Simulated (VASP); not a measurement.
# ZrNb2C3 (P6/mmm) in VASP: further runs, part 2 of 2

VASP 6.6.1.

## 3. Single point, PBE

This run uses another cell than the first one, of 14.11 Å³/atom.

INCAR reads:

```
  ALGO = Normal
  EDIFF = 1E-6
  ENCUT = 520
  GGA = PE
  ISIF = 2
  ISMEAR = 0
  LASPH = True
  LCHARG = False
  LREAL = False
  LWAVE = False
  NBANDS = 34
  NELM = 100
  PREC = Accurate
  SIGMA = 0.1
```

KPOINTS reads:

```
k-points
0
Gamma
  6 6 6
```

POSCAR reads:

```
ZrNb2C3
1.0
    5.6255155800      0.0000000000      0.0000000000
   -2.8127577900      4.8718394100      0.0000000000
    0.0000000000      0.0000000000      3.0881360400
Zr Nb C
1 2 3
Direct
    0.0000000000      0.0000000000      0.0000000000
    0.3333333300      0.6666666700      0.0000000000
    0.6666666700      0.3333333300      0.0000000000
    0.5000000000      0.0000000000      0.5000000000
    0.5000000000      0.5000000000      0.5000000000
    0.0000000000      0.5000000000      0.5000000000
```

Potentials or basis: VASP PAW PBE potentials, release 64 (Zr_sv, Nb_sv, C).

Command:

```sh
$ cat potpaw_PBE.64/Zr_sv/POTCAR potpaw_PBE.64/Nb_sv/POTCAR potpaw_PBE.64/C/POTCAR > POTCAR
$ mpirun -np 1 vasp_std > vasp.out
```

OUTCAR:

```text
EDIFF = 1E-6
   ENCUT = 520
   GGA = PE
   ISIF = 2
   ISMEAR = 0
   LASPH = True
   LREAL = False
   NELM = 100
   PREC = Accurate

 ion  position               nearest neighbor table
   1  0.000  0.000  0.000-   2 3.25   3 3.25   3 3.25   2 3.25   3 3.25   2 3.25
   2  0.333  0.667  0.000-   6 2.24   6 2.24   4 2.24   4 2.24   5 2.24   5 2.24   1 3.25   1 3.25
                             1 3.25
   3  0.667  0.333  0.000-   6 2.24   6 2.24   4 2.24   4 2.24   5 2.24   5 2.24   1 3.25   1 3.25
                             1 3.25
   4  0.500  0.000  0.500-   2 2.24   3 2.24   2 2.24   3 2.24
   5  0.500  0.500  0.500-   2 2.24   3 2.24   2 2.24   3 2.24
   6  0.000  0.500  0.500-   2 2.24   3 2.24   2 2.24   3 2.24

  LATTYP: Found a hexagonal cell.
 ALAT       =     5.6255155800
 C/A-ratio  =     0.5489516465

  Lattice vectors:

 A1 = (   5.6255155800,   0.0000000000,   0.0000000000)
 A2 = (  -2.8127577900,   4.8718394100,   0.0000000000)
 A3 = (   0.0000000000,   0.0000000000,   3.0881360400)

Analysis of symmetry for initial positions (statically):
=====================================================================
 Subroutine PRICEL returns:
 Original cell was already a primitive cell.

 Routine SETGRP: Setting up the symmetry group for a
 hexagonal supercell.

 Subroutine GETGRP returns: Found 24 space group operations
 (whereof 24 operations were pure point group operations)
 out of a pool of 24 trial point group operations.

The static configuration has the point symmetry D_6h.

Analysis of symmetry for dynamics (positions and initial velocities):
=====================================================================
 Subroutine PRICEL returns:
 Original cell was already a primitive cell.

 Routine SETGRP: Setting up the symmetry group for a
 hexagonal supercell.

 Subroutine GETGRP returns: Found 24 space group operations
 (whereof 24 operations were pure point group operations)
 out of a pool of 24 trial point group operations.

The dynamic configuration has the point symmetry D_6h.

 Subroutine INISYM returns: Found 24 space group operations
 (whereof 24 operations are pure point group operations),
 and found     1 'primitive' translations

----------------------------------------------------------------------------------------

                                     Primitive cell

  volume of cell :      84.6353

  direct lattice vectors                    reciprocal lattice vectors
     5.625515580  0.000000000  0.000000000     0.177761484  0.102630641  0.000000000
    -2.812757790  4.871839410  0.000000000     0.000000000  0.205261281  0.000000000
     0.000000000  0.000000000  3.088136040     0.000000000  0.000000000  0.323819931

  length of vectors
     5.625515580  5.625515587  3.088136040     0.205261282  0.205261281  0.323819931

  position of ions in fractional coordinates (direct lattice)
     0.000000000  0.000000000  0.000000000
     0.333333330  0.666666670  0.000000000
     0.666666670  0.333333330  0.000000000
     0.500000000  0.000000000  0.500000000
     0.500000000  0.500000000  0.500000000
     0.000000000  0.500000000  0.500000000

  ion indices of the primitive-cell ions
[... 27 lines left out ...]
     0.000000000  0.000000000  0.000000000

 Subroutine IBZKPT returns following result:
 ===========================================

 Found     28 irreducible k-points:

 Following reciprocal coordinates:
            Coordinates               Weight
  0.000000  0.000000  0.000000      1.000000
  0.166667  0.000000  0.000000      6.000000
  0.333333  0.000000  0.000000      6.000000
  0.500000  0.000000  0.000000      3.000000
  0.166667  0.166667  0.000000      6.000000
  0.333333  0.166667  0.000000     12.000000
[... 16 lines left out ...]
  0.166667  0.000000  0.500000      6.000000
  0.333333  0.000000  0.500000      6.000000
 [... further k-points ...]
   k-points           NKPTS =     28   k-points in BZ     NKDIM =     28   number of bands    NBANDS=     34
   number of dos      NEDOS =    301   number of ions     NIONS =      6
   total plane-waves  NPLWV =  42336
   dimension x,y,z NGX =    42 NGY =   42 NGZ =   24
   dimension x,y,z NGXF=    84 NGYF=   84 NGZF=   48
   ions per type =               1   2   3
   NGX,Y,Z   is equivalent  to a cutoff of  12.41, 12.41, 12.92 a.u.
   NGXF,Y,Z  is equivalent  to a cutoff of  24.82, 24.82, 25.84 a.u.
 SYSTEM =  unknown system
   PREC   = accura    normal or accurate (medium, high low for compatibility)
   ISTART =      0    job   : 0-new  1-cont  2-samecut
   ICHARG =      2    charge: 1-file 2-atom 10-const
   ISPIN  =      1    spin polarized calculation?
   LNONCOLLINEAR =      F non collinear calculations
   LSORBIT =      F    spin-orbit coupling
   LASPH  =      T    aspherical Exc in radial PAW
   ENCUT  =  520.0 eV  38.22 Ry    6.18 a.u.  10.46 10.46  5.74*2*pi/ulx,y,z
   NELM   =    100;   NELMIN=  2; NELMDL= -5     # of ELM steps
   EDIFF  = 0.1E-05   stopping-criterion for ELM
   LREAL  =      F    real-space projection
   EDIFFG = 0.1E-04   stopping-criterion for IOM
   NSW    =      0    number of steps for IOM
   IBRION =     -1    ionic relax: 0-MD 1-quasi-New 2-CG
   NFREE  =      0    steps in history (QN), initial steepest desc. (CG)
   ISIF   =      2    stress and relaxation
   ISYM   =      2    0-nonsym 1-usesym 2-fastsym
   POTIM  = 0.5000    time-step for ionic-motion
   TEBEG  =    0.0;   TEEND  =   0.0 temperature during run
   PSTRESS=    0.0 pullay stress
   NELECT =      50.0000    total number of electrons
   NUPDOWN=      -1.0000    fix difference up-down
   EMIN   =  10.00;   EMAX   =-10.00  energy-range for DOS
   EFERMI =   0.00;   METHOD = LEGACY
   ISMEAR =     0;   SIGMA  =   0.10  broadening in eV -4-tet -1-fermi 0-gaus
   EFERMI_NEDOS =   21; number of points for ismear=-14 and -15
   IALGO  =     38    algorithm
   IMIX   =      4    mixing-type and parameters
     AMIX     =   0.40;   BMIX     =  1.00
     AMIX_MAG =   1.60;   BMIX_MAG =  1.00
  volume/ion in A,a.u.               =      14.11        95.19
  Fermi-wavevector in a.u.,A,eV,Ry     =   1.373665  2.595851 25.673600  1.886956
  Thomas-Fermi vector in A             =   2.499162
   LORBIT       =      0    0 simple, 1 ext, 2 COOP (PROOUT), +10 PAW based schemes
   GGA     = PE    functional components
   LHFCALC =     F    Hartree Fock is set to
   AEXX    =    0.0000 exact exchange contribution
   IVDW    =     0    specifies the selected vdW correction
   LEPSILON=     F    determine dielectric tensor
   LRPA    =     F    only Hartree local field effects (RPA)
 non-spin polarized calculation
 Gauss-broadening in eV      SIGMA  =   0.10
  energy-cutoff  :      520.00
  volume of cell :       84.64
 maximum number of plane-waves:      2308
 NGX is ok and might be reduce to    42

 number of electron      49.9999999 magnetization

 Free energy of the ion-electron system (eV)
  ---------------------------------------------------
  ext. energy  EPLUGINS =         0.00000000
  ---------------------------------------------------
  free energy    TOTEN  =       -54.77367167 eV

  energy without entropy =      -54.74485344  energy(sigma->0) =      -54.75926256

 E-fermi :   9.1893     XC(G=0): -11.7544

 val. band max:        9.1825980568   @ k =   0.3333   0.1667   0.0000
 cond. band min:       9.1975542851   @ k =   0.0000   0.0000   0.1667
 fundamental gap:      0.0149562283
 Fermi energy:         9.1893445151

 k-point     1 :       0.0000    0.0000    0.0000
  band No.  band energies     occupation
      1     -45.9938      2.00000
      2     -45.9553      2.00000
      3     -40.3487      2.00000
      4     -22.2363      2.00000
      5     -22.2363      2.00000
      6     -22.0005      2.00000
[... 877 lines left out ...]
     33      13.0998      0.00000
     34      13.1879      0.00000

 [... further k-points ...]
[... 5 lines left out ...]
  --------------------------------------------------------------------------------------
  -------------------------------------------------------------------------------------
  Total       -5.7423734     -5.7423734    -11.7272423      0.0000000     -0.0000000      0.0000000
  in kB     -108.7051930   -108.7051934   -222.0009127      0.0000000     -0.0000000      0.0000000
  external PRESSURE =    -146.4704330 kB  Pullay stress =       0.0000000 kB

 VOLUME and BASIS-vectors are now :
 -----------------------------------------------------------------------------
  energy-cutoff  :      520.00
  volume of cell :       84.64
      direct lattice vectors                 reciprocal lattice vectors
     5.625515580  0.000000000  0.000000000     0.177761484  0.102630641  0.000000000
    -2.812757790  4.871839410  0.000000000     0.000000000  0.205261281  0.000000000
     0.000000000  0.000000000  3.088136040     0.000000000  0.000000000  0.323819931

 POSITION                                       TOTAL-FORCE (eV/Angst)
 -----------------------------------------------------------------------------------
      0.00000      0.00000      0.00000         0.000000      0.000000      0.000000
     -0.00000      3.24789      0.00000         0.000000     -0.000000      0.000000
      2.81276      1.62395      0.00000        -0.000000      0.000000     -0.000000
      2.81276      0.00000      1.54407        -0.000000      0.000000      0.000000
      1.40638      2.43592      1.54407         0.000000      0.000000      0.000000
     -1.40638      2.43592      1.54407         0.000000      0.000000      0.000000
 -----------------------------------------------------------------------------------
    total drift:                                0.000000     -0.000000      0.000000

  FREE ENERGIE OF THE ION-ELECTRON SYSTEM (eV)
  ---------------------------------------------------
  free  energy   TOTEN  =       -54.7736716736 eV

  energy  without entropy=      -54.7448534371  energy(sigma->0) =      -54.75926256
```

Wall time 43 s (1 thread of Intel Xeon 6975P-C (Granite Rapids), shared host); peak memory 0.24 GiB.

Results:

```
Free energy            : -54.7737 eV
Pressure               : -14.6 GPa
Band gap on the k mesh : zero (bands 25 and 26 overlap by 0.53 eV)
```

Levels at points of the mesh, in eV from the Fermi level:
```csv
k point,band 21,band 22,band 23,band 24,band 25,band 26,band 27,band 28,band 29,band 30
"(0.00, 0.00, 0.00)",-2.91,-1.57,-0.23,-0.23,-0.12,-0.12,0.07,0.83,1.36,1.36
"(0.50, 0.00, 0.00)",-2.90,-2.37,-1.59,-1.26,-0.25,-0.01,0.52,1.54,1.82,2.97
"(0.00, 0.00, 0.50)",-2.66,-1.17,-1.17,-0.34,-0.34,0.61,0.61,1.69,2.40,2.78
"(0.50, 0.00, 0.50)",-3.35,-2.17,-1.60,-1.20,-0.47,0.26,0.89,1.25,1.53,2.00
```

Caveat: the stress differs along the axes, from -22 to -11 GPa.

## 4. Relaxation of cell and atoms, PBE

This run uses another cell than the first one, of 14.11 Å³/atom.

INCAR reads:

```
PREC = Accurate ; ENCUT = 600
EDIFF = 1E-6 ; ISMEAR = 0
SIGMA = 0.1 ; LREAL = False
LASPH = True ; NELM = 80
ALGO = Normal ; ISIF = 3
LWAVE = False ; LCHARG = False
GGA = PE ; IBRION = 2
NSW = 90 ; EDIFFG = -0.04
```

KPOINTS reads:

```
regular mesh
0
Gamma
  6 6 6
```

POSCAR is that of step 3.

Potentials or basis: VASP PAW PBE potentials, release 64 (Zr_sv, Nb_sv, C).

Command:

```sh
$ cat potpaw_PBE.64/Zr_sv/POTCAR potpaw_PBE.64/Nb_sv/POTCAR potpaw_PBE.64/C/POTCAR > POTCAR
$ mpirun -np 1 vasp_std > vasp.out
```

OUTCAR:

```text
PREC = Accurate
   ENCUT = 600
   EDIFF = 1E-6
   ISMEAR = 0
   LREAL = False
   LASPH = True
   NELM = 80
   ISIF = 3
   GGA = PE
   IBRION = 2
   NSW = 90
   EDIFFG = -0.04

 ion  position               nearest neighbor table
   1  0.000  0.000  0.000-   2 3.25   3 3.25   3 3.25   2 3.25   3 3.25   2 3.25
   2  0.333  0.667  0.000-   6 2.24   6 2.24   4 2.24   4 2.24   5 2.24   5 2.24   1 3.25   1 3.25
                             1 3.25
   3  0.667  0.333  0.000-   6 2.24   6 2.24   4 2.24   4 2.24   5 2.24   5 2.24   1 3.25   1 3.25
                             1 3.25
   4  0.500  0.000  0.500-   2 2.24   3 2.24   2 2.24   3 2.24
   5  0.500  0.500  0.500-   2 2.24   3 2.24   2 2.24   3 2.24
   6  0.000  0.500  0.500-   2 2.24   3 2.24   2 2.24   3 2.24

  LATTYP: Found a hexagonal cell.
 ALAT       =     5.6255155800
 C/A-ratio  =     0.5489516465

  Lattice vectors:

 A1 = (   5.6255155800,   0.0000000000,   0.0000000000)
 A2 = (  -2.8127577900,   4.8718394100,   0.0000000000)
 A3 = (   0.0000000000,   0.0000000000,   3.0881360400)

Analysis of symmetry for initial positions (statically):
=====================================================================
 Subroutine PRICEL returns:
 Original cell was already a primitive cell.

 Routine SETGRP: Setting up the symmetry group for a
 hexagonal supercell.

 Subroutine GETGRP returns: Found 24 space group operations
 (whereof 24 operations were pure point group operations)
 out of a pool of 24 trial point group operations.

The static configuration has the point symmetry D_6h.

Analysis of symmetry for dynamics (positions and initial velocities):
=====================================================================
 Subroutine PRICEL returns:
 Original cell was already a primitive cell.

 Routine SETGRP: Setting up the symmetry group for a
 hexagonal supercell.

 Subroutine GETGRP returns: Found 24 space group operations
 (whereof 24 operations were pure point group operations)
 out of a pool of 24 trial point group operations.

The dynamic configuration has the point symmetry D_6h.

 Subroutine INISYM returns: Found 24 space group operations
 (whereof 24 operations are pure point group operations),
 and found     1 'primitive' translations

[... 108 lines left out ...]
   ISIF   =      3    stress and relaxation
   ISYM   =      2    0-nonsym 1-usesym 2-fastsym
   POTIM  = 0.5000    time-step for ionic-motion
   TEBEG  =    0.0;   TEEND  =   0.0 temperature during run
   PSTRESS=    0.0 pullay stress
   NELECT =      50.0000    total number of electrons
   NUPDOWN=      -1.0000    fix difference up-down
   EMIN   =  10.00;   EMAX   =-10.00  energy-range for DOS
   EFERMI =   0.00;   METHOD = LEGACY
   ISMEAR =     0;   SIGMA  =   0.10  broadening in eV -4-tet -1-fermi 0-gaus
   EFERMI_NEDOS =   21; number of points for ismear=-14 and -15
   IALGO  =     38    algorithm
   IMIX   =      4    mixing-type and parameters
     AMIX     =   0.40;   BMIX     =  1.00
     AMIX_MAG =   1.60;   BMIX_MAG =  1.00
  volume/ion in A,a.u.               =      14.11        95.19
  Fermi-wavevector in a.u.,A,eV,Ry     =   1.373665  2.595851 25.673600  1.886956
  Thomas-Fermi vector in A             =   2.499162
   LORBIT       =      0    0 simple, 1 ext, 2 COOP (PROOUT), +10 PAW based schemes
   GGA     = PE    functional components
   LHFCALC =     F    Hartree Fock is set to
   AEXX    =    0.0000 exact exchange contribution
   IVDW    =     0    specifies the selected vdW correction
   LEPSILON=     F    determine dielectric tensor
   LRPA    =     F    only Hartree local field effects (RPA)
 conjugate gradient relaxation of ions
 non-spin polarized calculation
 Gauss-broadening in eV      SIGMA  =   0.10
  energy-cutoff  :      600.00
  volume of cell :       84.64
 maximum number of plane-waves:      2868
 NGX is ok and might be reduce to    48

--------------------------------------- Ionic step        1  -------------------------------------------

 number of electron      50.0000000 magnetization

 Free energy of the ion-electron system (eV)
  ---------------------------------------------------
  ext. energy  EPLUGINS =         0.00000000
  ---------------------------------------------------
  free energy    TOTEN  =       -54.77465862 eV

  energy without entropy =      -54.74583957  energy(sigma->0) =      -54.76024910

 E-fermi :   9.1890     XC(G=0): -11.7544

 val. band max:        9.1821571065   @ k =   0.3333   0.1667   0.0000
 cond. band min:       9.1972635538   @ k =   0.0000   0.0000   0.1667
 fundamental gap:      0.0151064473
 Fermi energy:         9.1889870928

 k-point     1 :       0.0000    0.0000    0.0000
  band No.  band energies     occupation
      1     -45.9952      2.00000
      2     -45.9567      2.00000
      3     -40.3487      2.00000
      4     -22.2378      2.00000
      5     -22.2378      2.00000
      6     -22.0021      2.00000
[... 902 lines left out ...]
--------------------------------------- Ionic step        4  -------------------------------------------

 number of electron      50.0000002 magnetization

 Free energy of the ion-electron system (eV)
  ---------------------------------------------------
  ext. energy  EPLUGINS =         0.00000000
  ---------------------------------------------------
  free energy    TOTEN  =       -55.11610146 eV

  energy without entropy =      -55.08941019  energy(sigma->0) =      -55.10275582

 E-fermi :  10.1068     XC(G=0): -12.1101

 val. band max:       10.0990611557   @ k =   0.3333   0.1667   0.3333
 cond. band min:      10.1418975953   @ k =   0.1667   0.0000   0.1667
 fundamental gap:      0.0428364396
 Fermi energy:        10.1068082360

 k-point     1 :       0.0000    0.0000    0.0000
  band No.  band energies     occupation
      1     -44.8627      2.00000
      2     -44.8117      2.00000
      3     -39.3148      2.00000
      4     -21.2084      2.00000
      5     -21.2084      2.00000
      6     -20.9104      2.00000
[... 816 lines left out ...]
  FREE ENERGIE OF THE ION-ELECTRON SYSTEM (eV)
  ---------------------------------------------------
  free  energy   TOTEN  =       -55.1161014567 eV

  energy  without entropy=      -55.0894101905  energy(sigma->0) =      -55.10275582

 reached required accuracy - stopping structural energy minimisation
```

Wall time 2.8 min (1 thread of Intel Xeon 6975P-C (Granite Rapids), shared host); peak memory 0.31 GiB.

Results:

- Free energy: -55.1161 eV
- Relaxed volume: 13.09 Å³/atom
- Relaxed cell: a = 5.523 Å, b = 5.523 Å, c = 2.973 Å, α = 90.00°, β = 90.00°, γ = 120.00°
- Space group after relaxing (to 0.1 Å): P6/mmm (No. 191)
- Energy gained by relaxing: 56.9 meV/atom
- Ionic steps: 4
- Pressure after relaxing: 0.0 GPa
- Band gap on the k mesh: zero (bands 25 and 26 overlap by 0.63 eV)

The path:
| step | energy change (eV) | largest force (eV/Å) | pressure (GPa) | volume (Å³) |
| --- | --- | --- | --- | --- |
| 1 | 0.0000 | 0.0000 | -14.70 | 84.64 |
| 2 | 0.6622 | 0.0000 | 35.58 | 69.69 |
| 3 | -0.3407 | 0.0000 | -0.67 | 78.78 |
| 4 | -0.3414 | 0.0000 | -0.01 | 78.55 |

Final structure:
```yaml
crystal:
  lattice:
    - [5.52309, 0.00000, 0.00000]
    - [-2.76154, 4.78313, 0.00000]
    - [0.00000, 0.00000, 2.97346]
  atoms:
    - { symbol: Zr, position: [0.00000, 0.00000, 0.00000] }
    - { symbol: Nb, position: [0.33333, 0.66667, 0.00000] }
    - { symbol: Nb, position: [0.66667, 0.33333, 0.00000] }
    - { symbol: C, position: [0.50000, 0.00000, 0.50000] }
    - { symbol: C, position: [0.50000, 0.50000, 0.50000] }
    - { symbol: C, position: [0.00000, 0.50000, 0.50000] }
```

Levels at points of the mesh, in eV from the Fermi level:
| k point | band 21 | band 22 | band 23 | band 24 | band 25 | band 26 | band 27 | band 28 | band 29 | band 30 |
| --- | --- | --- | --- | --- | --- | --- | --- | --- | --- | --- |
| (0.00, 0.00, 0.00) | -2.98 | -1.75 | -0.32 | -0.32 | -0.17 | -0.17 | 0.33 | 0.68 | 1.62 | 1.62 |
| (0.50, 0.00, 0.00) | -3.06 | -2.37 | -1.52 | -1.45 | -0.24 | -0.06 | 0.57 | 1.68 | 2.12 | 3.33 |
| (0.00, 0.00, 0.50) | -2.44 | -1.44 | -1.44 | -0.30 | -0.30 | 0.69 | 0.69 | 1.71 | 2.86 | 2.86 |
| (0.50, 0.00, 0.50) | -3.57 | -2.42 | -1.59 | -1.24 | -0.49 | 0.13 | 0.82 | 1.50 | 1.68 | 2.02 |

## 5. Overview

```csv
task,cell,cutoff (eV),gap on the mesh (eV),pressure (GPa)
single point,"a = 5.538, b = 5.538, c = 2.969 Å, angles 90.0, 90.0, 120.0°, 6 atoms",520,none,-0.5
single point,"a = 5.626, b = 5.626, c = 3.088 Å, angles 90.0, 90.0, 120.0°, 6 atoms",520,none,-14.6
relaxation of cell and atoms,"relaxed from a = 5.626, b = 5.626, c = 3.088 Å, angles 90.0, 90.0, 120.0°, 6 atoms",600,none,0.0
```

Alike in all rows: level PBE; potentials or basis VASP PAW PBE potentials, release 64 (Zr_sv, Nb_sv, C); no spin polarisation; k mesh 6 × 6 × 6; smearing gaussian 0.1 eV.

Caveats: the stress differs along the axes, from -22 to -11 GPa (at least some runs).

Absolute energies hang on the potentials; compare differences alone.

The gap in the log of VASP goes by the Fermi energy; the results here count the filled bands.